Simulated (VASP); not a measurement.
Crystal: FeO.

```
CELL_PARAMETERS angstrom
-1.60210 1.60210 2.08339
1.60210 -1.60210 2.08339
1.60210 1.60210 -2.08339
ATOMIC_POSITIONS crystal
Fe 0.00000 0.00000 0.00000
O 0.50000 0.50000 0.00000
```

Base run:

- Program: VASP 6.6.1
- Functional: PBEsol
- Potentials or basis: VASP PAW PBE potentials, release 64 (Fe_sv, O)
- Cutoff: 700 eV
- k mesh: 10 × 10 × 10
- Occupations: fermi-dirac, width 0.05 eV
- Spin: collinear spin, ferromagnetic start
- Starting moments: [1.5, 0.0] μB
- Fixed moment: 1.5 μB

Its results: pressure -35.4 GPa; site moments Fe +1.44; O -0.01 μB.

Task: The run is repeated on the same cell with these changes: fixed moment from 1.5 μB to 0.8 μB; moments at the start from [1.5, 0.0] to [0.8, 0.0]. What comes out?

Result: Pressure -34.7 GPa; site moments Fe +0.76; O +0.02 μB.

Caveats: the cell stands under tension; the PAW data sets were made with another functional, which shifts forces and pressure a little; the total moment is fixed, so each spin has its own Fermi level and the state may be an excited one; a cell with one magnetic atom can't hold antiferromagnetic order, which such compounds often take.

Timing: of two timed runs behind this (PBEsol single point; inputs of 2 atoms), the shorter took 99 s of wall time and the longer 4.3 min, on one MPI rank of AMD EPYC 7R13 (Zen 3) or Intel Xeon Platinum 8488C (Sapphire Rapids). Launch command: `mpirun -np 1 vasp_std > vasp.out`. The hosts were shared with other jobs.
